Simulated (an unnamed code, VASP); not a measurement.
**Two plane-wave programs on CaSe**

```
CELL_PARAMETERS angstrom
0.00000 3.27956 3.18117
3.27956 0.00000 3.18117
3.27956 3.27956 0.00000
ATOMIC_POSITIONS crystal
Ca 0.00000 0.00000 0.00000
Se 0.25000 0.25000 0.25000
```

Change from the starting cell: uniaxial_z strain -3.0%.

Alike in both runs: task single point; functional PBE; k mesh 6 × 6 × 6; occupations fermi-dirac, width 0.02 eV; no spin polarisation.

|  | VASP | unnamed code |
| --- | --- | --- |
| version | VASP 6.6.1 | unnamed code |
| potentials or method | VASP PAW PBE potentials, release 64 (Ca_sv, Se) | plane waves, PAW |
| plane-wave cutoff (eV) | 520 | 420 |
| valence electrons in the cell | 16 | 26 |

```tsv
	VASP	unnamed code	unnamed code less VASP
gap on the k mesh at the Fermi level (eV)	3.27	3.27	+0.001
pressure (GPa)	1.7	1.5	-0.12
```

VASP's potentials hold 16 valence electrons a cell and the unnamed code's 26, so a difference there can come from the potentials and not from the codes.

Time and hardware:

|  | VASP | unnamed code |
| --- | --- | --- |
| wall time | not given | 1.4 s |
| run on | 1 core | 4 threads |
| processor | Intel Xeon Platinum 8259CL (Skylake/Cascade Lake) | Arm Neoverse V1 |
| launch command | `mpirun -np 1 vasp_std > vasp.out` | `dft run input.yaml --threads 4 --pin off --max-ram 4608MiB --backend cpu --events-out ev --progress --plain --runs-dir out` |

Each time is that of a single run on a host shared with other jobs, which can slow it. A run may also have computed things that aren't shown. The unnamed code was a development build.
